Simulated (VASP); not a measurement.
Input of a VASP 6.6.1 run:

File INCAR:

```
ALGO     = Normal         # electronic algorithm
EDIFF    = 1E-6           # SCF threshold, eV
ENCUT    = 520            # plane-wave cutoff, eV
GGA      = PS             # functional
ISIF     = 2              # what is computed and relaxed
ISMEAR   = 0              # smearing method
LASPH    = T              # aspherical terms in the spheres
LCHARG   = F              # write CHGCAR
LREAL    = F              # projectors in reciprocal space
LWAVE    = F              # write WAVECAR
NBANDS   = 16             # bands
NELM     = 60             # most SCF steps
PREC     = Accurate       # precision mode
SIGMA    = 0.1            # smearing width, eV
```

KPOINTS

```
k-points
0
Gamma
  14 14 14
```

File POSCAR:

```
CoSi2
1.0
    0.0000000000      2.6562384320      2.6562384320
    2.6562384320      0.0000000000      2.6562384320
    2.6562384320      2.6562384320      0.0000000000
Co Si
1 2
Direct
    0.0000000000      0.0000000000      0.0000000000
    0.2500000000      0.2500000000      0.2500000000
    0.7500000000      0.7500000000      0.7500000000
```

Potentials or basis: VASP PAW PBE potentials, release 64 (Co, Si).

Command:

```bash
$ cat potpaw_PBE.64/Co/POTCAR potpaw_PBE.64/Si/POTCAR > POTCAR
$ mpirun -np 1 vasp_std > vasp.out
```

Task: Estimate the band gap on the k mesh.

Result: Zero (an odd number of electrons rules out a gap without spin polarisation).

Task: What does it give for the pressure?

Result: 0.0 GPa.

Caveat: the PAW data sets were made with another functional, which shifts forces and pressure a little; the run has no spin polarisation. Spin polarisation is off, so any magnetic state and its effect on volume and gap are missing.

Time and hardware: the PBEsol single point behind this (3 atoms in its input) took 84 s of wall time on one MPI rank of Intel Xeon 8259CL. The host was shared, so the time is rough.
